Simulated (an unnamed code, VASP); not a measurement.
SiSe2 in VASP and in the unnamed code

```xyz
6
Lattice="-2.9270 4.7473 2.9188 2.9270 -4.7473 2.9188 2.9270 4.7473 -2.9188" Properties=species:S:1:pos:R:3 pbc="T T T"
Si    0.0000    0.0000    4.3781
Si    0.0000    0.0000    1.4594
Se    1.3039    1.1992    0.0000
Se    1.6231    3.5482    2.9188
Se    1.6231    5.9465    0.0000
Se    1.3039   -1.1992    2.9188
```

Alike in both runs: functional PBE; dispersion D3(BJ); k mesh 8 × 8 × 8; no spin polarisation.

The unnamed code relaxed the structure, and its values are those at the end. VASP's run is a single point on that final structure, the one shown.

|  | VASP | unnamed code |
| --- | --- | --- |
| version | VASP 6.6.1 | unnamed code |
| potentials or method | VASP PAW PBE potentials, release 64 (Si, Se) | scalar-relativistic, plane waves, PAW |
| plane-wave cutoff (eV) | 500 | 420 |
| occupations | gaussian, width 0.01 eV | fixed |
| valence electrons in the cell | 32 | 72 |

```csv
,VASP,unnamed code,unnamed code less VASP
gap on the k mesh at the Fermi level (eV),1.51,1.50,-0.003
least direct gap on the mesh (eV),1.77,1.77,-0.003
pressure (GPa),0.1,0.0,-0.11
rms of the force components (eV/Å),0.013,0.000,-0.0130
```

VASP's potentials hold 32 valence electrons a cell and the unnamed code's 72, so a difference there can come from the potentials and not from the codes.

Cost of the runs:

- unnamed code: 24 s of wall time on 4 threads of an Intel Xeon Platinum 8488C (Sapphire Rapids), started by `dft run input.yaml --threads 4 --pin off --max-ram 10240MiB --backend cpu --events-out ev --progress --plain --runs-dir out`.

Each run was timed once on a host shared with other jobs, which can slow it. The unnamed code's time covers its whole relaxation, of 3 steps. The unnamed code was a development build. These times show the scale of the cost.
